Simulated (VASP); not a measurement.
# Cr (P4/mmm) in VASP: relaxation of cell and atoms with PBE

Aim: the relaxation of cell and atoms of Cr with PBE.

Program: VASP 6.6.1. These are calculated values, not measurements. Logs are shortened: lines on timing, memory, paths and dates and some standing lists are left out, and cuts for length are marked.

## Step 1: The cell of the first run

It takes space group P4/mmm (No. 123, tetragonal). The conventional cell has a = 3.280 Å, b = 3.280 Å, c = 3.761 Å, α = 90.00°, β = 90.00°, γ = 90.00°. Within 3.1 Å of Cr (site symmetry mmm) lie 8 Cr at 2.32 to 2.50 Å. Cr (site symmetry 4/mmm) has 12 Cr at 2.50 to 3.28 Å within 3.3 Å.

The cell was built from a structure type or drawn by symmetry, and may not be a known phase.

## Step 2: Relaxation of cell and atoms, PBE

INCAR

```
PREC = Accurate ; ENCUT = 600
EDIFF = 1E-7 ; ISMEAR = 0
SIGMA = 0.1 ; LREAL = False
LASPH = True ; NELM = 80
ALGO = Fast ; ISIF = 3
LWAVE = False ; LCHARG = False
GGA = PE ; IBRION = 2
NSW = 100 ; EDIFFG = -0.01
```

KPOINTS

```
Automatic mesh
0
Gamma
  14 14 12
```

POSCAR

```
Cr
1.0
    3.2801953000      0.0000000000      0.0000000000
    0.0000000000      3.2801953000      0.0000000000
    0.0000000000      0.0000000000      3.7612519432
Cr
3
Direct
    0.0000000000      0.5000000000      0.5000000000
    0.5000000000      0.5000000000      0.0000000000
    0.5000000000      0.0000000000      0.5000000000
```

Potentials or basis: VASP PAW PBE potentials, release 64 (Cr_pv).

The run is started by

```sh
> cat potpaw_PBE.64/Cr_pv/POTCAR > POTCAR
> mpirun -np 1 vasp_std > vasp.out
```

OUTCAR:

```text
PREC = Accurate
   ENCUT = 600
   EDIFF = 1E-7
   ISMEAR = 0
   LREAL = False
   LASPH = True
   NELM = 80
   ISIF = 3
   GGA = PE
   IBRION = 2
   NSW = 100
   EDIFFG = -0.01

 ion  position               nearest neighbor table
   1  0.000  0.500  0.500-   3 2.32   3 2.32   3 2.32   3 2.32   2 2.50   2 2.50   2 2.50   2 2.50

   2  0.500  0.500  0.000-   1 2.50   3 2.50   1 2.50   3 2.50   3 2.50   3 2.50   1 2.50   1 2.50

   3  0.500  0.000  0.500-   1 2.32   1 2.32   1 2.32   1 2.32   2 2.50   2 2.50   2 2.50   2 2.50

  LATTYP: Found a simple tetragonal cell.
 ALAT       =     3.2801953000
 C/A-ratio  =     1.1466548785

  Lattice vectors:

 A1 = (   3.2801953000,   0.0000000000,   0.0000000000)
 A2 = (   0.0000000000,   3.2801953000,   0.0000000000)
 A3 = (   0.0000000000,   0.0000000000,   3.7612519432)

Analysis of symmetry for initial positions (statically):
=====================================================================
 Subroutine PRICEL returns:
 Original cell was already a primitive cell.

 Routine SETGRP: Setting up the symmetry group for a
 simple tetragonal supercell.

 Subroutine GETGRP returns: Found 16 space group operations
 (whereof 16 operations were pure point group operations)
 out of a pool of 16 trial point group operations.

The static configuration has the point symmetry D_4h.

Analysis of symmetry for dynamics (positions and initial velocities):
=====================================================================
 Subroutine PRICEL returns:
 Original cell was already a primitive cell.

 Routine SETGRP: Setting up the symmetry group for a
 simple tetragonal supercell.

 Subroutine GETGRP returns: Found 16 space group operations
 (whereof 16 operations were pure point group operations)
 out of a pool of 16 trial point group operations.

The dynamic configuration has the point symmetry D_4h.

 Subroutine INISYM returns: Found 16 space group operations
 (whereof 16 operations are pure point group operations),
 and found     1 'primitive' translations

----------------------------------------------------------------------------------------

                                     Primitive cell

  volume of cell :      40.4699

  direct lattice vectors                    reciprocal lattice vectors
     3.280195300  0.000000000  0.000000000     0.304859897  0.000000000  0.000000000
     0.000000000  3.280195300  0.000000000     0.000000000  0.304859897  0.000000000
     0.000000000  0.000000000  3.761251943     0.000000000  0.000000000  0.265868922

  length of vectors
     3.280195300  3.280195300  3.761251943     0.304859897  0.304859897  0.265868922

  position of ions in fractional coordinates (direct lattice)
     0.000000000  0.500000000  0.500000000
     0.500000000  0.500000000  0.000000000
     0.500000000  0.000000000  0.500000000

  ion indices of the primitive-cell ions
   primitive index   ion index
                 1           1
                 2           2
                 3           3

----------------------------------------------------------------------------------------

 KPOINTS: Automatic mesh

Automatic generation of k-mesh.
 Grid dimensions read from file:
 generate k-points for:   14   14   12

 Generating k-lattice:

  Cartesian coordinates                     Fractional coordinates (reciprocal lattice)
     0.021775707  0.000000000  0.000000000     0.071428571  0.000000000  0.000000000
     0.000000000  0.021775707  0.000000000     0.000000000  0.071428571  0.000000000
     0.000000000  0.000000000  0.022155744     0.000000000  0.000000000  0.083333333

  Length of vectors
     0.021775707  0.021775707  0.022155744

  Shift w.r.t. Gamma in fractional coordinates (k-lattice)
     0.000000000  0.000000000  0.000000000

 Subroutine IBZKPT returns following result:
 ===========================================

 Found    252 irreducible k-points:

 Following reciprocal coordinates:
            Coordinates               Weight
  0.000000  0.000000  0.000000      1.000000
  0.071429  0.000000  0.000000      4.000000
  0.142857  0.000000  0.000000      4.000000
  0.214286  0.000000  0.000000      4.000000
  0.285714  0.000000  0.000000      4.000000
  0.357143  0.000000  0.000000      4.000000
[... 16 lines left out ...]
  0.285714  0.214286  0.000000      8.000000
  0.357143  0.214286  0.000000      8.000000
 [... further k-points ...]
   k-points           NKPTS =    252   k-points in BZ     NKDIM =    252   number of bands    NBANDS=     22
   number of dos      NEDOS =    301   number of ions     NIONS =      3
   total plane-waves  NPLWV =  23520
   dimension x,y,z NGX =    28 NGY =   28 NGZ =   30
   dimension x,y,z NGXF=    56 NGYF=   56 NGZF=   60
   ions per type =               3
   NGX,Y,Z   is equivalent  to a cutoff of  14.19, 14.19, 13.26 a.u.
   NGXF,Y,Z  is equivalent  to a cutoff of  28.38, 28.38, 26.52 a.u.
 SYSTEM =  unknown system
   PREC   = accura    normal or accurate (medium, high low for compatibility)
   ISTART =      0    job   : 0-new  1-cont  2-samecut
   ICHARG =      2    charge: 1-file 2-atom 10-const
   ISPIN  =      1    spin polarized calculation?
   LNONCOLLINEAR =      F non collinear calculations
   LSORBIT =      F    spin-orbit coupling
   LASPH  =      T    aspherical Exc in radial PAW
   ENCUT  =  600.0 eV  44.10 Ry    6.64 a.u.   6.55  6.55  7.51*2*pi/ulx,y,z
   NELM   =     80;   NELMIN=  2; NELMDL= -5     # of ELM steps
   EDIFF  = 0.1E-06   stopping-criterion for ELM
   LREAL  =      F    real-space projection
   EDIFFG = -.1E-01   stopping-criterion for IOM
   NSW    =    100    number of steps for IOM
   IBRION =      2    ionic relax: 0-MD 1-quasi-New 2-CG
   NFREE  =      1    steps in history (QN), initial steepest desc. (CG)
   ISIF   =      3    stress and relaxation
   ISYM   =      2    0-nonsym 1-usesym 2-fastsym
   POTIM  = 0.5000    time-step for ionic-motion
   TEBEG  =    0.0;   TEEND  =   0.0 temperature during run
   PSTRESS=    0.0 pullay stress
   NELECT =      36.0000    total number of electrons
   NUPDOWN=      -1.0000    fix difference up-down
   EMIN   =  10.00;   EMAX   =-10.00  energy-range for DOS
   EFERMI =   0.00;   METHOD = LEGACY
   ISMEAR =     0;   SIGMA  =   0.10  broadening in eV -4-tet -1-fermi 0-gaus
   EFERMI_NEDOS =   21; number of points for ismear=-14 and -15
   IALGO  =     68    algorithm
   IMIX   =      4    mixing-type and parameters
     AMIX     =   0.40;   BMIX     =  1.00
     AMIX_MAG =   1.60;   BMIX_MAG =  1.00
  volume/ion in A,a.u.               =      13.49        91.03
  Fermi-wavevector in a.u.,A,eV,Ry     =   1.574460  2.975299 33.727827  2.478925
  Thomas-Fermi vector in A             =   2.675591
   LORBIT       =      0    0 simple, 1 ext, 2 COOP (PROOUT), +10 PAW based schemes
   GGA     = PE    functional components
   LHFCALC =     F    Hartree Fock is set to
   AEXX    =    0.0000 exact exchange contribution
   IVDW    =     0    specifies the selected vdW correction
   LEPSILON=     F    determine dielectric tensor
   LRPA    =     F    only Hartree local field effects (RPA)
 conjugate gradient relaxation of ions
 non-spin polarized calculation
 RMM-DIIS sequential band-by-band and
 Gauss-broadening in eV      SIGMA  =   0.10
  energy-cutoff  :      600.00
  volume of cell :       40.47
 maximum number of plane-waves:      1379
 NGX is ok and might be reduce to    28
   NGX = 13   NGY = 13   NGZ = 15

--------------------------------------- Ionic step        1  -------------------------------------------

 number of electron      36.0000020 magnetization

 Free energy of the ion-electron system (eV)
  ---------------------------------------------------
  ext. energy  EPLUGINS =         0.00000000
  ---------------------------------------------------
  free energy    TOTEN  =       -25.61612135 eV

  energy without entropy =      -25.59632117  energy(sigma->0) =      -25.60622126

------------------------ aborting loop because EDIFF is reached ----------------------------------------

  FORCE on cell =-STRESS in cart. coord.  units (eV):
  Direction    XX          YY          ZZ          XY          YZ          ZX
  --------------------------------------------------------------------------------------
  -------------------------------------------------------------------------------------
  Total       -0.1372328     -0.1372328      0.2303125      0.0000000     -0.0000000      0.0000000
  in kB       -5.4329616     -5.4329616      9.1179283      0.0000000     -0.0000000      0.0000000
  external PRESSURE =      -0.5826650 kB  Pullay stress =       0.0000000 kB
[... 170 lines left out ...]
  energy  without entropy=      -25.5992905047  energy(sigma->0) =      -25.60866171

--------------------------------------- Ionic step        6  -------------------------------------------

 number of electron      36.0000011 magnetization

 Free energy of the ion-electron system (eV)
  ---------------------------------------------------
  ext. energy  EPLUGINS =         0.00000000
  ---------------------------------------------------
  free energy    TOTEN  =       -25.61862871 eV

  energy without entropy =      -25.59986739  energy(sigma->0) =      -25.60924805

 E-fermi :   8.7335     XC(G=0): -12.5880

 val. band max:        8.7320773394   @ k =   0.0714   0.0000   0.3333
 cond. band min:       8.7336302717   @ k =   0.1429   0.1429   0.1667
 fundamental gap:      0.0015529323
 Fermi energy:         8.7334829631

 k-point     1 :       0.0000    0.0000    0.0000
  band No.  band energies     occupation
      1     -34.6380      2.00000
      2     -34.6380      2.00000
      3     -34.5757      2.00000
      4     -34.0974      2.00000
      5     -34.0974      2.00000
      6     -33.9066      2.00000
[... 574 lines left out ...]
      6     -34.0037      2.00000
[... 14 lines left out ...]
     21      10.1622      0.00000
     22      10.3536      0.00000

 [... further k-points ...]

------------------------ aborting loop because EDIFF is reached ----------------------------------------

  FORCE on cell =-STRESS in cart. coord.  units (eV):
  Direction    XX          YY          ZZ          XY          YZ          ZX
  --------------------------------------------------------------------------------------
  -------------------------------------------------------------------------------------
  Total        0.0023667      0.0023667     -0.0001403      0.0000000      0.0000000      0.0000000
  in kB        0.0936613      0.0936613     -0.0055525      0.0000000      0.0000000      0.0000000
  external PRESSURE =       0.0605900 kB  Pullay stress =       0.0000000 kB
[... 18 lines left out ...]
  FREE ENERGIE OF THE ION-ELECTRON SYSTEM (eV)
  ---------------------------------------------------
  free  energy   TOTEN  =       -25.6186287127 eV

  energy  without entropy=      -25.5998673941  energy(sigma->0) =      -25.60924805

 reached required accuracy - stopping structural energy minimisation
```

Wall time 13 min (1 thread of Intel Xeon 6975P-C (Granite Rapids), shared host); peak memory 0.33 GiB.

Results:

```yaml
Free_energy: -25.6186 eV
Relaxed_volume: 13.49 Å³/atom
Relaxed_cell: a = 3.259 Å, b = 3.259 Å, c = 3.811 Å, α = 90.00°, β = 90.00°, γ = 90.00°
Space_group_after_relaxing_to_0.1_Å: P4/mmm (No. 123)
Energy_gained_by_relaxing: 0.8 meV/atom
Ionic_steps: 6
Pressure_after_relaxing: 0.0 GPa
Band_gap_on_the_k_mesh: zero (bands 18 and 19 overlap by 1.85 eV)
```

The path:
| step | energy change (eV) | largest force (eV/Å) | pressure (GPa) | volume (Å³) |
| --- | --- | --- | --- | --- |
| 1 | 0.0000 | 0.0000 | -0.06 | 40.47 |
| 2 | -0.0013 | 0.0000 | 0.12 | 40.44 |
| 3 | -0.0023 | 0.0000 | 0.40 | 40.39 |
| 4 | -0.0023 | 0.0000 | 0.47 | 40.38 |
| 5 | -0.0019 | 0.0000 | -0.81 | 40.69 |
| 6 | -0.0025 | 0.0000 | 0.01 | 40.48 |

Final structure:
```
Cr
1.0
     3.25944    0.00000    0.00000
     0.00000    3.25944    0.00000
     0.00000    0.00000    3.81070
Cr
3
Direct
  0.00000 0.50000 0.50000
  0.50000 0.50000 0.00000
  0.50000 0.00000 0.50000
```

Caveat: the run has no spin polarisation. Spin polarisation is off, so any magnetic state and its effect on volume and gap are missing.
